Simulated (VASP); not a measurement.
# InAs (F-43m) in VASP: single point with LDA

Aim: the single point of InAs with LDA.

Everything below comes from runs of VASP 6.6.1. Logs are shortened: lines on timing, memory, paths and dates and some standing lists are left out, and cuts for length are marked.

## Step 1: The cell of the first run

Symmetry: F-43m, No. 216, cubic system. Conventional cell: a = 6.026 Å, b = 6.026 Å, c = 6.026 Å, α = 90.00°, β = 90.00°, γ = 90.00°. Within 3.4 Å of In (site symmetry -43m) lie 4 As at 2.61 Å. Within 3.4 Å of As (site symmetry -43m) lie 4 In at 2.61 Å.

## Step 2: Single point, LDA

The input, POSCAR:

```
InAs
1.0
    0.0000000000      3.0130178174      3.0130178174
    3.0130178174      0.0000000000      3.0130178174
    3.0130178174      3.0130178174      0.0000000000
In As
1 1
Direct
    0.0000000000      0.0000000000      0.0000000000
    0.2500000000      0.2500000000      0.2500000000
```

The input, INCAR.step1:

```
SYSTEM = InAs
  PREC = Accurate
  ENCUT = 400
  EDIFF = 1E-6
  ISMEAR = 0
  SIGMA = 0.1
  LREAL = .FALSE.
  LASPH = .TRUE.
  NELM = 120
  ALGO = Normal
  ISIF = 2
  LWAVE = .FALSE.
  LCHARG = .TRUE.
  NBANDS = 16
  GGA_COMPAT = .FALSE.
  NEDOS = 2001
  LORBIT = 11
```

The input, KPOINTS.step1:

```
regular mesh
0
G
  12 12 12
  0 0 0
```

The input, INCAR.step2:

```
SYSTEM = InAs
  PREC = Accurate
  ENCUT = 400
  EDIFF = 1E-6
  ISMEAR = -5
  SIGMA = 0.1
  LREAL = .FALSE.
  LASPH = .TRUE.
  NELM = 120
  ALGO = Normal
  ISIF = 2
  LWAVE = .FALSE.
  LCHARG = .FALSE.
  LORBIT = 10
  NBANDS = 16
  NEDOS = 1001
  ICHARG = 11
  GGA_COMPAT = .FALSE.
```

The input, KPOINTS.step2:

```
regular mesh
0
G
  18 18 18
  0 0 0
```

Potentials or basis: VASP PAW LDA potentials, release 64 (In_d, As).

On the command line:

```console
$ cat potpaw_LDA.64/In_d/POTCAR potpaw_LDA.64/As/POTCAR > POTCAR
$ cp INCAR.step1 INCAR
$ cp KPOINTS.step1 KPOINTS
$ mpirun -np 1 vasp_std > vasp.out
$ cp INCAR.step2 INCAR
$ cp KPOINTS.step2 KPOINTS
$ mpirun -np 1 vasp_std > vasp.out
```

OUTCAR:

```text
SYSTEM = InAs
   PREC = Accurate
   ENCUT = 400
   EDIFF = 1E-6
   ISMEAR = -5
   LREAL = .FALSE.
   LASPH = .TRUE.
   NELM = 120
   ISIF = 2
   LORBIT = 10
   ICHARG = 11

 ion  position               nearest neighbor table
   1  0.000  0.000  0.000-   2 2.61   2 2.61   2 2.61   2 2.61
   2  0.250  0.250  0.250-   1 2.61   1 2.61   1 2.61   1 2.61

  LATTYP: Found a face centered cubic cell.
 ALAT       =     6.0260356348

  Lattice vectors:

 A1 = (   0.0000000000,   3.0130178174,   3.0130178174)
 A2 = (   3.0130178174,   0.0000000000,   3.0130178174)
 A3 = (   3.0130178174,   3.0130178174,   0.0000000000)

Analysis of symmetry for initial positions (statically):
=====================================================================
 Subroutine PRICEL returns:
 Original cell was already a primitive cell.

 Routine SETGRP: Setting up the symmetry group for a
 face centered cubic supercell.

 Subroutine GETGRP returns: Found 24 space group operations
 (whereof 24 operations were pure point group operations)
 out of a pool of 48 trial point group operations.

The static configuration has the point symmetry T_d .

Analysis of symmetry for dynamics (positions and initial velocities):
=====================================================================
 Subroutine PRICEL returns:
 Original cell was already a primitive cell.

 Routine SETGRP: Setting up the symmetry group for a
 face centered cubic supercell.

 Subroutine GETGRP returns: Found 24 space group operations
 (whereof 24 operations were pure point group operations)
 out of a pool of 48 trial point group operations.

The dynamic configuration has the point symmetry T_d .

 Subroutine INISYM returns: Found 24 space group operations
 (whereof 24 operations are pure point group operations),
 and found     1 'primitive' translations

----------------------------------------------------------------------------------------

                                     Primitive cell

  volume of cell :      54.7060

  direct lattice vectors                    reciprocal lattice vectors
     0.000000000  3.013017817  3.013017817    -0.165946579  0.165946579  0.165946579
     3.013017817  0.000000000  3.013017817     0.165946579 -0.165946579  0.165946579
     3.013017817  3.013017817  0.000000000     0.165946579  0.165946579 -0.165946579

  length of vectors
     4.261050661  4.261050661  4.261050661     0.287427907  0.287427907  0.287427907

  position of ions in fractional coordinates (direct lattice)
     0.000000000  0.000000000  0.000000000
     0.250000000  0.250000000  0.250000000

  ion indices of the primitive-cell ions
   primitive index   ion index
                 1           1
                 2           2

----------------------------------------------------------------------------------------

 KPOINTS: regular mesh

Automatic generation of k-mesh.
 Grid dimensions read from file:
 generate k-points for:   18   18   18

 Generating k-lattice:

  Cartesian coordinates                     Fractional coordinates (reciprocal lattice)
    -0.009219254  0.009219254  0.009219254     0.055555556  0.000000000  0.000000000
     0.009219254 -0.009219254  0.009219254     0.000000000  0.055555556  0.000000000
     0.009219254  0.009219254 -0.009219254     0.000000000  0.000000000  0.055555556

  Length of vectors
     0.015968217  0.015968217  0.015968217

  Shift w.r.t. Gamma in fractional coordinates (k-lattice)
     0.000000000  0.000000000  0.000000000

 TETIRR: Found    806 inequivalent tetrahedra from    34992

 Subroutine IBZKPT returns following result:
 ===========================================

 Found    195 irreducible k-points:

 Following reciprocal coordinates:
            Coordinates               Weight
  0.000000  0.000000  0.000000      1.000000
  0.055556  0.000000  0.000000      8.000000
  0.111111  0.000000  0.000000      8.000000
  0.166667  0.000000  0.000000      8.000000
  0.222222  0.000000  0.000000      8.000000
  0.277778  0.000000  0.000000      8.000000
[... 16 lines left out ...]
 -0.277778  0.055556  0.000000     24.000000
 -0.222222  0.055556  0.000000     24.000000
 [... further k-points ...]
   k-points           NKPTS =    195   k-points in BZ     NKDIM =    195   number of bands    NBANDS=     16
   number of dos      NEDOS =   1001   number of ions     NIONS =      2
   total plane-waves  NPLWV =  21952
   dimension x,y,z NGX =    28 NGY =   28 NGZ =   28
   dimension x,y,z NGXF=    56 NGYF=   56 NGZF=   56
   ions per type =               1   1
   NGX,Y,Z   is equivalent  to a cutoff of  10.92, 10.92, 10.92 a.u.
   NGXF,Y,Z  is equivalent  to a cutoff of  21.85, 21.85, 21.85 a.u.
 SYSTEM =  InAs
   PREC   = accura    normal or accurate (medium, high low for compatibility)
   ISTART =      0    job   : 0-new  1-cont  2-samecut
   ICHARG =     11    charge: 1-file 2-atom 10-const
   ISPIN  =      1    spin polarized calculation?
   LNONCOLLINEAR =      F non collinear calculations
   LSORBIT =      F    spin-orbit coupling
   LASPH  =      T    aspherical Exc in radial PAW
   ENCUT  =  400.0 eV  29.40 Ry    5.42 a.u.   6.95  6.95  6.95*2*pi/ulx,y,z
   NELM   =    120;   NELMIN=  2; NELMDL=  0     # of ELM steps
   EDIFF  = 0.1E-05   stopping-criterion for ELM
   LREAL  =      F    real-space projection
   EDIFFG = 0.1E-04   stopping-criterion for IOM
   NSW    =      0    number of steps for IOM
   IBRION =     -1    ionic relax: 0-MD 1-quasi-New 2-CG
   NFREE  =      0    steps in history (QN), initial steepest desc. (CG)
   ISIF   =      2    stress and relaxation
   ISYM   =      2    0-nonsym 1-usesym 2-fastsym
   POTIM  = 0.5000    time-step for ionic-motion
   TEBEG  =    0.0;   TEEND  =   0.0 temperature during run
   PSTRESS=    0.0 pullay stress
   NELECT =      18.0000    total number of electrons
   NUPDOWN=      -1.0000    fix difference up-down
   EMIN   =  10.00;   EMAX   =-10.00  energy-range for DOS
   EFERMI =   0.00;   METHOD = LEGACY
   ISMEAR =    -5;   SIGMA  =   0.10  broadening in eV -4-tet -1-fermi 0-gaus
   EFERMI_NEDOS =   21; number of points for ismear=-14 and -15
   IALGO  =     38    algorithm
   IMIX   =      4    mixing-type and parameters
     AMIX     =   0.40;   BMIX     =  1.00
     AMIX_MAG =   1.60;   BMIX_MAG =  1.00
  volume/ion in A,a.u.               =      27.35       184.59
  Fermi-wavevector in a.u.,A,eV,Ry     =   1.130197  2.135762 17.379323  1.277344
  Thomas-Fermi vector in A             =   2.266892
   LORBIT       =     10    0 simple, 1 ext, 2 COOP (PROOUT), +10 PAW based schemes
   GGA     = CA    functional components
   LHFCALC =     F    Hartree Fock is set to
   AEXX    =    0.0000 exact exchange contribution
   IVDW    =     0    specifies the selected vdW correction
   LEPSILON=     F    determine dielectric tensor
   LRPA    =     F    only Hartree local field effects (RPA)
 non-spin polarized calculation
 Fermi weights with tetrahedron method with Bloechl corrections
  energy-cutoff  :      400.00
  volume of cell :       54.71
 maximum number of plane-waves:      1018

 number of electron      18.0000015 magnetization

 Free energy of the ion-electron system (eV)
  ---------------------------------------------------
  ext. energy  EPLUGINS =         0.00000000
  ---------------------------------------------------
  free energy    TOTEN  =        -9.03116546 eV

  energy without entropy =       -9.03116546  energy(sigma->0) =       -9.03116546

 E-fermi :   4.4442     XC(G=0):  -9.4570

 val. band max:        4.4438425208   @ k =   0.0000   0.0000   0.0000
 cond. band min:       4.4438429385   @ k =   0.0000   0.0000   0.0000
 fundamental gap:      0.0000004178
 Fermi energy:         4.4442014371

 k-point     1 :       0.0000    0.0000    0.0000
  band No.  band energies     occupation
      1      -9.9345      2.00000
      2      -9.9345      2.00000
      3      -9.9345      2.00000
      4      -9.7990      2.00000
      5      -9.7990      2.00000
      6      -7.5378      2.00000
[... 8 lines left out ...]
     15      14.1903      0.00000
     16      14.1903      0.00000

 k-point     2 :       0.0556    0.0000    0.0000
  band No.  band energies     occupation
      1      -9.9391      2.00000
      2      -9.9331      2.00000
      3      -9.9331      2.00000
      4      -9.7991      2.00000
      5      -9.7991      2.00000
      6      -7.5044      2.00000
[... 8 lines left out ...]
     15      13.7951      0.00000
     16      13.7951      0.00000

 k-point     3 :       0.1111    0.0000    0.0000
  band No.  band energies     occupation
      1      -9.9522      2.00000
      2      -9.9295      2.00000
      3      -9.9295      2.00000
      4      -9.7992      2.00000
      5      -9.7992      2.00000
      6      -7.4061      2.00000
[... 8 lines left out ...]
     15      13.3336      0.00000
     16      13.3336      0.00000

 k-point     4 :       0.1667    0.0000    0.0000
  band No.  band energies     occupation
      1      -9.9715      2.00000
      2      -9.9241      2.00000
      3      -9.9241      2.00000
      4      -9.7991      2.00000
      5      -9.7991      2.00000
      6      -7.2478      2.00000
[... 8 lines left out ...]
     15      13.0291      0.00000
     16      13.0291      0.00000

 k-point     5 :       0.2222    0.0000    0.0000
  band No.  band energies     occupation
      1      -9.9942      2.00000
      2      -9.9180      2.00000
      3      -9.9180      2.00000
      4      -9.7985      2.00000
      5      -9.7985      2.00000
      6      -7.0380      2.00000
[... 8 lines left out ...]
     15      12.9406      0.00000
     16      12.9406      0.00000

 k-point     6 :       0.2778    0.0000    0.0000
  band No.  band energies     occupation
      1     -10.0172      2.00000
      2      -9.9121      2.00000
      3      -9.9121      2.00000
      4      -9.7972      2.00000
      5      -9.7972      2.00000
      6      -6.7903      2.00000
[... 8 lines left out ...]
     15      13.1031      0.00000
     16      13.1031      0.00000
[... 267 lines left out ...]
 k-point    21 :      -0.3889    0.0556    0.0000
  band No.  band energies     occupation
      1     -10.0599      2.00000
      2      -9.9019      2.00000
      3      -9.9014      2.00000
      4      -9.7944      2.00000
      5      -9.7918      2.00000
      6      -6.1850      2.00000
[... 8 lines left out ...]
     15      13.8967      0.00000
     16      14.8710      0.00000

 k-point    22 :      -0.3333    0.0556    0.0000
  band No.  band energies     occupation
      1     -10.0458      2.00000
      2      -9.9053      2.00000
      3      -9.9039      2.00000
      4      -9.7971      2.00000
      5      -9.7930      2.00000
      6      -6.4163      2.00000
[... 8 lines left out ...]
     15      13.2560      0.00000
     16      14.2864      0.00000

 k-point    23 :      -0.2778    0.0556    0.0000
  band No.  band energies     occupation
      1     -10.0268      2.00000
      2      -9.9102      2.00000
      3      -9.9077      2.00000
      4      -9.7994      2.00000
      5      -9.7945      2.00000
      6      -6.6781      2.00000
[... 8 lines left out ...]
     15      12.7941      0.00000
     16      13.8018      0.00000

 k-point    24 :      -0.2222    0.0556    0.0000
  band No.  band energies     occupation
      1     -10.0050      2.00000
      2      -9.9162      2.00000
      3      -9.9129      2.00000
      4      -9.8007      2.00000
      5      -9.7960      2.00000
      6      -6.9327      2.00000
[... 8 lines left out ...]
     15      12.7499      0.00000
     16      13.5583      0.00000

 [... further k-points ...]

------------------------ aborting loop because EDIFF is reached ----------------------------------------

  FORCE on cell =-STRESS in cart. coord.  units (eV):
  Direction    XX          YY          ZZ          XY          YZ          ZX
  --------------------------------------------------------------------------------------
  -------------------------------------------------------------------------------------
  Total        0.0503943      0.0503943      0.0503943      0.0000000      0.0000000     -0.0000000
  in kB        1.4758997      1.4758997      1.4758997      0.0000000      0.0000000     -0.0000000
  external PRESSURE =       1.4758997 kB  Pullay stress =       0.0000000 kB

 VOLUME and BASIS-vectors are now :
 -----------------------------------------------------------------------------
  energy-cutoff  :      400.00
  volume of cell :       54.71
      direct lattice vectors                 reciprocal lattice vectors
     0.000000000  3.013017817  3.013017817    -0.165946579  0.165946579  0.165946579
     3.013017817  0.000000000  3.013017817     0.165946579 -0.165946579  0.165946579
     3.013017817  3.013017817  0.000000000     0.165946579  0.165946579 -0.165946579

 POSITION                                       TOTAL-FORCE (eV/Angst)
 -----------------------------------------------------------------------------------
      0.00000      0.00000      0.00000         0.000000      0.000000     -0.000000
      1.50651      1.50651      1.50651        -0.000000     -0.000000      0.000000
 -----------------------------------------------------------------------------------
    total drift:                               -0.000000     -0.000000     -0.000000

  FREE ENERGIE OF THE ION-ELECTRON SYSTEM (eV)
  ---------------------------------------------------
  free  energy   TOTEN  =        -9.0311654611 eV

  energy  without entropy=       -9.0311654611  energy(sigma->0) =       -9.03116546

 total charge

# of ion       s       p       d       tot
------------------------------------------
    1        0.865   0.754   9.886  11.505
    2        1.229   1.571   0.023   2.822
--------------------------------------------------
tot          2.093   2.325   9.909  14.327
```

It took 2.2 min on 1 thread of Intel Xeon (Emerald Rapids), shared host; peak memory 0.23 GiB.

What came out:

- Valence electrons inside the program's atomic spheres: In 11.51; As 2.82

Caveat: spin-orbit coupling is left out, which moves the levels of the heavy elements.
